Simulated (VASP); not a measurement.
Here is a VASP 6.6.1 calculation.

Contents of INCAR:

```
  PREC = Accurate
  ENCUT = 520
  EDIFF = 1E-7
  ISMEAR = -1
  SIGMA = 0.05
  LREAL = F
  LASPH = T
  NELM = 100
  ALGO = Normal
  ISIF = 2
  LWAVE = F
  LCHARG = F
  GGA = PE
  IVDW = 12
  NBANDS = 17
```

Contents of KPOINTS:

```
regular mesh
0
Gamma
  8 8 7
```

File POSCAR:

```
PbS
1.0
    4.0112090770      0.0000000000      0.0000000000
   -2.0056045385      3.4738089606      0.0000000000
    0.0000000000      0.0000000000      3.7686331393
Pb S
1 1
Direct
    0.0000000000      0.0000000000      0.0000000000
    0.6666666667      0.3333333333      0.5000000000
```

Potentials or basis: VASP PAW PBE potentials, release 64 (Pb_d, S).

Command:

```bash
$ cat potpaw_PBE.64/Pb_d/POTCAR potpaw_PBE.64/S/POTCAR > POTCAR
$ mpirun -np 1 vasp_std > vasp.out
```

Predict the pressure.

-0.1 GPa.

Estimate the dispersion energy per atom.

-0.345 eV.

Caveat: pairwise dispersion overbinds metals, which lowers pressure and volume.

Run time: the PBE+D3(BJ) single point behind this (2 atoms in its input) took 26 s of wall time on one MPI rank of Intel Xeon Platinum 8488C (Sapphire Rapids). The host was shared with other jobs.
